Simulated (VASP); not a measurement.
# Ir2C (R-3m) in VASP: further runs, part 2 of 2

VASP 6.6.1.

## Step 3: Single point, PBE

This run uses another cell than the first one, of 12.31 Å³/atom.

INCAR reads:

```
SYSTEM = Ir2C
PREC = Accurate
ENCUT = 520
EDIFF = 1E-6
ISMEAR = 0
SIGMA = 0.1
LREAL = .FALSE.
LASPH = .TRUE.
NELM = 60
ALGO = Normal
ISIF = 2
LWAVE = .FALSE.
LCHARG = .FALSE.
GGA = PE
NBANDS = 18
```

KPOINTS reads:

```
regular mesh
0
G
  18 18 18
  0 0 0
```

POSCAR reads:

```
Ir2C
1.0
    1.6084878801      0.9286609105      4.1216271650
   -1.6084878801      0.9286609105      4.1216271650
    0.0000000000     -1.8573218211      4.1216271650
Ir C
2 1
Direct
    0.7497273897      0.7497273897      0.7497273897
    0.2502726103      0.2502726103      0.2502726103
    0.0000000000      0.0000000000      0.0000000000
```

Potentials or basis: VASP PAW PBE potentials, release 64 (Ir, C).

Started as:

```
> cat potpaw_PBE.64/Ir/POTCAR potpaw_PBE.64/C/POTCAR > POTCAR
> mpirun -np 1 vasp_std > vasp.out
```

OUTCAR:

```text
SYSTEM = Ir2C
   PREC = Accurate
   ENCUT = 520
   EDIFF = 1E-6
   ISMEAR = 0
   LREAL = .FALSE.
   LASPH = .TRUE.
   NELM = 60
   ISIF = 2
   GGA = PE

 ion  position               nearest neighbor table
   1  0.750  0.750  0.750-   3 2.12   3 2.12   3 2.12   2 2.77   2 2.77   2 2.77   2 2.78   2 2.78
                             2 2.78
   2  0.250  0.250  0.250-   3 2.12   3 2.12   3 2.12   1 2.77   1 2.77   1 2.77   1 2.78   1 2.78
                             1 2.78
   3  0.000  0.000  0.000-   1 2.12   2 2.12   1 2.12   1 2.12   2 2.12   2 2.12

  LATTYP: Found a trigonal (rhomboedric) cell.
 ALAT       =     4.5207803347
 COS(alpha) =     0.7468145343

  Lattice vectors:

 A1 = (   1.6084878801,   0.9286609105,   4.1216271650)
 A2 = (  -1.6084878801,   0.9286609105,   4.1216271650)
 A3 = (   0.0000000000,  -1.8573218211,   4.1216271650)

Analysis of symmetry for initial positions (statically):
=====================================================================
 Subroutine PRICEL returns:
 Original cell was already a primitive cell.

 Routine SETGRP: Setting up the symmetry group for a
 trigonal (rhombohedral) supercell.

 Subroutine GETGRP returns: Found 12 space group operations
 (whereof 12 operations were pure point group operations)
 out of a pool of 12 trial point group operations.

The static configuration has the point symmetry D_3d.

Analysis of symmetry for dynamics (positions and initial velocities):
=====================================================================
 Subroutine PRICEL returns:
 Original cell was already a primitive cell.

 Routine SETGRP: Setting up the symmetry group for a
 trigonal (rhombohedral) supercell.

 Subroutine GETGRP returns: Found 12 space group operations
 (whereof 12 operations were pure point group operations)
 out of a pool of 12 trial point group operations.

The dynamic configuration has the point symmetry D_3d.

 Subroutine INISYM returns: Found 12 space group operations
 (whereof 12 operations are pure point group operations),
 and found     1 'primitive' translations

----------------------------------------------------------------------------------------

                                     Primitive cell

  volume of cell :      36.9398

  direct lattice vectors                    reciprocal lattice vectors
     1.608487880  0.928660910  4.121627165     0.310850959  0.179469885  0.080874208
    -1.608487880  0.928660910  4.121627165    -0.310850959  0.179469885  0.080874208
     0.000000000 -1.857321821  4.121627165     0.000000000 -0.358939770  0.080874208

  length of vectors
     4.520780335  4.520780335  4.520780335     0.367938033  0.367938033  0.367938033

  position of ions in fractional coordinates (direct lattice)
     0.749727390  0.749727390  0.749727390
     0.250272610  0.250272610  0.250272610
     0.000000000  0.000000000  0.000000000

  ion indices of the primitive-cell ions
   primitive index   ion index
                 1           1
                 2           2
                 3           3

----------------------------------------------------------------------------------------

 KPOINTS: regular mesh

Automatic generation of k-mesh.
 Grid dimensions read from file:
 generate k-points for:   18   18   18

 Generating k-lattice:

  Cartesian coordinates                     Fractional coordinates (reciprocal lattice)
     0.017269498  0.009970549  0.004493012     0.055555556 -0.000000000  0.000000000
    -0.017269498  0.009970549  0.004493012    -0.000000000  0.055555556  0.000000000
     0.000000000 -0.019941098  0.004493012     0.000000000  0.000000000  0.055555556

  Length of vectors
     0.020441002  0.020441002  0.020441002

  Shift w.r.t. Gamma in fractional coordinates (k-lattice)
     0.000000000  0.000000000  0.000000000

 Subroutine IBZKPT returns following result:
 ===========================================

 Found    580 irreducible k-points:

 Following reciprocal coordinates:
            Coordinates               Weight
  0.000000  0.000000  0.000000      1.000000
  0.055556  0.000000  0.000000      6.000000
  0.111111  0.000000  0.000000      6.000000
  0.166667  0.000000  0.000000      6.000000
  0.222222  0.000000  0.000000      6.000000
  0.277778  0.000000  0.000000      6.000000
[... 16 lines left out ...]
 -0.277778  0.055556 -0.000000     12.000000
 -0.222222  0.055556  0.000000     12.000000
 [... further k-points ...]
   k-points           NKPTS =    580   k-points in BZ     NKDIM =    580   number of bands    NBANDS=     18
   number of dos      NEDOS =    301   number of ions     NIONS =      3
   total plane-waves  NPLWV =  46656
   dimension x,y,z NGX =    36 NGY =   36 NGZ =   36
   dimension x,y,z NGXF=    72 NGYF=   72 NGZF=   72
   ions per type =               2   1
   NGX,Y,Z   is equivalent  to a cutoff of  13.24, 13.24, 13.24 a.u.
   NGXF,Y,Z  is equivalent  to a cutoff of  26.48, 26.48, 26.48 a.u.
 SYSTEM =  Ir2C
   PREC   = accura    normal or accurate (medium, high low for compatibility)
   ISTART =      0    job   : 0-new  1-cont  2-samecut
   ICHARG =      2    charge: 1-file 2-atom 10-const
   ISPIN  =      1    spin polarized calculation?
   LNONCOLLINEAR =      F non collinear calculations
   LSORBIT =      F    spin-orbit coupling
   LASPH  =      T    aspherical Exc in radial PAW
   ENCUT  =  520.0 eV  38.22 Ry    6.18 a.u.   8.41  8.41  8.41*2*pi/ulx,y,z
   NELM   =     60;   NELMIN=  2; NELMDL= -5     # of ELM steps
   EDIFF  = 0.1E-05   stopping-criterion for ELM
   LREAL  =      F    real-space projection
   EDIFFG = 0.1E-04   stopping-criterion for IOM
   NSW    =      0    number of steps for IOM
   IBRION =     -1    ionic relax: 0-MD 1-quasi-New 2-CG
   NFREE  =      0    steps in history (QN), initial steepest desc. (CG)
   ISIF   =      2    stress and relaxation
   ISYM   =      2    0-nonsym 1-usesym 2-fastsym
   POTIM  = 0.5000    time-step for ionic-motion
   TEBEG  =    0.0;   TEEND  =   0.0 temperature during run
   PSTRESS=    0.0 pullay stress
   NELECT =      22.0000    total number of electrons
   NUPDOWN=      -1.0000    fix difference up-down
   EMIN   =  10.00;   EMAX   =-10.00  energy-range for DOS
   EFERMI =   0.00;   METHOD = LEGACY
   ISMEAR =     0;   SIGMA  =   0.10  broadening in eV -4-tet -1-fermi 0-gaus
   EFERMI_NEDOS =   21; number of points for ismear=-14 and -15
   IALGO  =     38    algorithm
   IMIX   =      4    mixing-type and parameters
     AMIX     =   0.40;   BMIX     =  1.00
     AMIX_MAG =   1.60;   BMIX_MAG =  1.00
  volume/ion in A,a.u.               =      12.31        83.09
  Fermi-wavevector in a.u.,A,eV,Ry     =   1.377370  2.602853 25.812283  1.897149
  Thomas-Fermi vector in A             =   2.502530
   LORBIT       =      0    0 simple, 1 ext, 2 COOP (PROOUT), +10 PAW based schemes
   GGA     = PE    functional components
   LHFCALC =     F    Hartree Fock is set to
   AEXX    =    0.0000 exact exchange contribution
   IVDW    =     0    specifies the selected vdW correction
   LEPSILON=     F    determine dielectric tensor
   LRPA    =     F    only Hartree local field effects (RPA)
 non-spin polarized calculation
 Gauss-broadening in eV      SIGMA  =   0.10
  energy-cutoff  :      520.00
  volume of cell :       36.94
 maximum number of plane-waves:      1012
 NGX is ok and might be reduce to    36

 number of electron      22.0000001 magnetization

 Free energy of the ion-electron system (eV)
  ---------------------------------------------------
  ext. energy  EPLUGINS =         0.00000000
  ---------------------------------------------------
  free energy    TOTEN  =       -24.84166098 eV

  energy without entropy =      -24.83595703  energy(sigma->0) =      -24.83880900

 E-fermi :   9.4406     XC(G=0): -13.3218

 val. band max:        9.4399547450   @ k =   0.3889   0.3333   0.0556
 cond. band min:       9.4428187578   @ k =   0.2778   0.2778   0.1667
 fundamental gap:      0.0028640127
 Fermi energy:         9.4406352158

 k-point     1 :       0.0000    0.0000    0.0000
  band No.  band energies     occupation
      1      -5.4637      2.00000
      2       0.8850      2.00000
      3       2.1369      2.00000
      4       2.1369      2.00000
      5       4.3842      2.00000
      6       4.3842      2.00000
[... 481 lines left out ...]
      5       4.3777      2.00000
      6       5.0636      2.00000
[... 10 lines left out ...]
     17      18.9626      0.00000
     18      20.7256      0.00000

 [... further k-points ...]

------------------------ aborting loop because EDIFF is reached ----------------------------------------

  FORCE on cell =-STRESS in cart. coord.  units (eV):
  Direction    XX          YY          ZZ          XY          YZ          ZX
  --------------------------------------------------------------------------------------
  -------------------------------------------------------------------------------------
  Total        0.3812454      0.3812454      0.2786210      0.0000000     -0.0000000     -0.0000000
  in kB       16.5356103     16.5356103     12.0845248      0.0000000     -0.0000000     -0.0000000
  external PRESSURE =      15.0519152 kB  Pullay stress =       0.0000000 kB

 VOLUME and BASIS-vectors are now :
 -----------------------------------------------------------------------------
  energy-cutoff  :      520.00
  volume of cell :       36.94
      direct lattice vectors                 reciprocal lattice vectors
     1.608487880  0.928660910  4.121627165     0.310850959  0.179469885  0.080874208
    -1.608487880  0.928660910  4.121627165    -0.310850959  0.179469885  0.080874208
     0.000000000 -1.857321821  4.121627165     0.000000000 -0.358939770  0.080874208

 POSITION                                       TOTAL-FORCE (eV/Angst)
 -----------------------------------------------------------------------------------
      0.00000     -0.00000      9.27029        -0.000000     -0.000000      0.099788
      0.00000     -0.00000      3.09459        -0.000000      0.000000     -0.099788
      0.00000      0.00000      0.00000         0.000000      0.000000      0.000000
 -----------------------------------------------------------------------------------
    total drift:                                0.000000      0.000000      0.000000

  FREE ENERGIE OF THE ION-ELECTRON SYSTEM (eV)
  ---------------------------------------------------
  free  energy   TOTEN  =       -24.8416609751 eV

  energy  without entropy=      -24.8359570272  energy(sigma->0) =      -24.83880900
```

OSZICAR:

```text
N       E                     dE             d eps       ncg     rms          rms(c)
DAV:   1     0.179845392177E+03    0.17985E+03   -0.10549E+04 20880   0.123E+03
DAV:   2    -0.165277549282E+02   -0.19637E+03   -0.18390E+03 20962   0.329E+02
DAV:   3    -0.265920969795E+02   -0.10064E+02   -0.97448E+01 26554   0.790E+01
DAV:   4    -0.268439589882E+02   -0.25186E+00   -0.25076E+00 24162   0.125E+01
DAV:   5    -0.268486220544E+02   -0.46631E-02   -0.46615E-02 24784   0.169E+00    0.284E+01
DAV:   6    -0.250247188219E+02    0.18239E+01   -0.60669E+00 31154   0.280E+01    0.104E+01
DAV:   7    -0.248759559858E+02    0.14876E+00   -0.73732E-01 26934   0.885E+00    0.765E+00
DAV:   8    -0.248478571651E+02    0.28099E-01   -0.12656E-01 23360   0.268E+00    0.481E-01
DAV:   9    -0.248415319582E+02    0.63252E-02   -0.12012E-02 31702   0.989E-01    0.190E-01
DAV:  10    -0.248416534350E+02   -0.12148E-03   -0.28838E-03 23956   0.485E-01    0.369E-02
DAV:  11    -0.248416603438E+02   -0.69088E-05   -0.44774E-05 27398   0.617E-02    0.130E-02
DAV:  12    -0.248416609751E+02   -0.63131E-06   -0.48476E-06 25856   0.240E-02
   1 F= -.24841661E+02 E0= -.24838809E+02  d E =-.570395E-02
```

Wall time 3.6 min (1 thread of Intel Xeon 6975P-C (Granite Rapids), shared host); peak memory 0.5 GiB.

What came out:

```yaml
Free_energy: -24.8417 eV
Pressure: 1.5 GPa
Largest_force: 0.100 eV/Å
Band_gap_on_the_k_mesh: zero (bands 11 and 12 overlap by 3.19 eV)
```

Forces on the atoms (eV/Å):
```
Ir   0.000  0.000  0.100
Ir   0.000  0.000 -0.100
C    0.000  0.000  0.000
```

Caveat: spin-orbit coupling is left out, which moves the levels of the heavy elements.

The gap in the log of VASP goes by the Fermi energy; the results here count the filled bands.